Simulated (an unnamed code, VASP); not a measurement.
## Nb2Ag3 in VASP and in the unnamed code

INCAR

```
SYSTEM = Nb2Ag3
ALGO = Normal
EDIFF = 1E-6
ENCUT = 500
GGA = PE
GGA_COMPAT = .FALSE.
ISIF = 2
ISMEAR = 0
ISPIN = 2
LASPH = .TRUE.
LCHARG = .TRUE.
LELF = .TRUE.
LMAXMIX = 4
LORBIT = 11
LREAL = .FALSE.
LVHAR = .TRUE.
LWAVE = .FALSE.
MAGMOM = 1 1 0 0 0
NBANDS = 42
NELM = 200
PREC = Accurate
SIGMA = 0.1
```

KPOINTS

```
k-points
0
G
  4 4 4
  0 0 0
```

File POSCAR:

```
Nb2Ag3
1.0
    5.3961109543      0.0000000000      0.0000000000
    0.0000000000      5.3961109543      0.0000000000
    0.0000000000      0.0000000000      4.6734747913
Nb Ag
2 3
Direct
    0.5000000000      0.5000000000      0.5000000000
    0.5000000000      0.5000000000      0.0000000000
    0.5000000000      0.0000000000      0.0000000000
    0.0000000000      0.5000000000      0.0000000000
    0.0000000000      0.0000000000      0.0000000000
```

Input for the unnamed code:

```yaml
crystal:
  lattice:
    - [5.3961109543, 0.0, 0.0]
    - [0.0, 5.3961109543, 0.0]
    - [0.0, 0.0, 4.6734747913]
  atoms:
    - { symbol: Nb, position: [0.5, 0.5, 0.5], spin: 1.0 }
    - { symbol: Nb, position: [0.5, 0.5, 0.0], spin: 1.0 }
    - { symbol: Ag, position: [0.5, 0.0, 0.0] }
    - { symbol: Ag, position: [0.0, 0.5, 0.0] }
    - { symbol: Ag, position: [0.0, 0.0, 0.0] }
basis:
  ecutwfc: 420
kpoints:
  mp_grid: { grid: [4, 4, 4] }
hamiltonian:
  xc: pbe
scf:
  occupations: { method: gaussian, width: 0.1 }
  lower_state_search: "off"
output:
  forces: true
  stress: true
  eigenvalues: true
  populations: true
magnetization:
  spin_polarized: true
```

Change from the starting cell: species swapped into the Zr3Cd2 type (Pmmm, No. 47).

Alike in both runs: task single point; functional PBE; k mesh 4 × 4 × 4; occupations gaussian, width 0.1 eV; collinear spin.

|  | VASP | unnamed code |
| --- | --- | --- |
| version | VASP 6.6.1 | unnamed code |
| potentials or method | VASP PAW PBE potentials, release 64 (Nb_sv, Ag) | scalar-relativistic, plane waves, PAW |
| plane-wave cutoff (eV) | 500 | 420 |
| valence electrons in the cell | 59 | 83 |

```tsv
	VASP	unnamed code	unnamed code less VASP
gap on the k mesh at the Fermi level (eV)	none	none	-
pressure (GPa)	-0.1	0.0	+0.08
net moment per atom (μB)	0.00	0.00	0.000
```

A gap of «none» marks a metal or a gap that the smearing closes. The functional is the same, so the differences come from potentials, cutoffs and numerics. VASP's potentials hold 59 valence electrons a cell and the unnamed code's 83, so a difference there can come from the potentials and not from the codes. The unnamed code's warnings: seeded moment not kept.

Time and hardware:

|  | VASP | unnamed code |
| --- | --- | --- |
| wall time | not given | 15 s |
| run on | 1 core | 1 thread |
| processor | virtual AMD Turin | AMD EPYC 9R14 (Zen 4) |
| launch command | `mpirun -np 1 vasp_std > vasp.out` | `dft run input.yaml --threads 1 --pin off --max-ram 2560MiB --backend cpu --events-out ev --progress --plain --runs-dir out` |

Each run was timed once on a host shared with other jobs, which can slow it. A time includes anything else that the run computed. The unnamed code was a development build.
